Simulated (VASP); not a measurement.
Crystal: Pd.

```xyz
1
Lattice="0.0000 1.9587 1.9587 1.9587 0.0000 1.9587 1.9587 1.9587 0.0000" Properties=species:S:1:pos:R:3 pbc="T T T"
Pd    0.0000    0.0000    0.0000
```

| Item | Value |
| --- | --- |
| Program | VASP 6.6.1 |
| Task | relaxation of cell and atoms |
| Functional | PBE |
| Potentials or basis | VASP PAW PBE potentials, release 64 (Pd) |
| Cutoff | 500 eV |
| k mesh | 18 × 18 × 18 |
| Occupations | gaussian, width 0.1 eV |
| Spin | no spin polarisation |

At the start: pressure 3.1 GPa; volume 15.03 Å³/atom.

Problem. How do energy, volume and symmetry change on relaxing?

Solution. Over 3 steps the energy falls by 2.5 meV/atom and the volume is 15.30 Å³/atom (+1.8 %); space group Fm-3m (No. 225, to 0.1 Å) before and after.

Step by step:
```
step  energy change (eV)  largest force (eV/Å)  pressure (GPa)  volume (Å³)
   1              0.0000                0.0000            3.10        15.03
   2              0.0021                0.0000           -3.81        15.67
   3             -0.0025                0.0000            0.00        15.30
```

Final structure:
```
Pd
1.0
     0.00000    1.97022    1.97022
     1.97022    0.00000    1.97022
     1.97022    1.97022    0.00000
Pd
1
Direct
  0.00000 0.00000 0.00000
```

Cost: the PBE cell relaxation behind this took 58 s of wall time on one MPI rank of Intel Xeon 8481C. The command was `mpirun -np 1 vasp_std > vasp.out`. The host was shared with other jobs, which can slow a run.
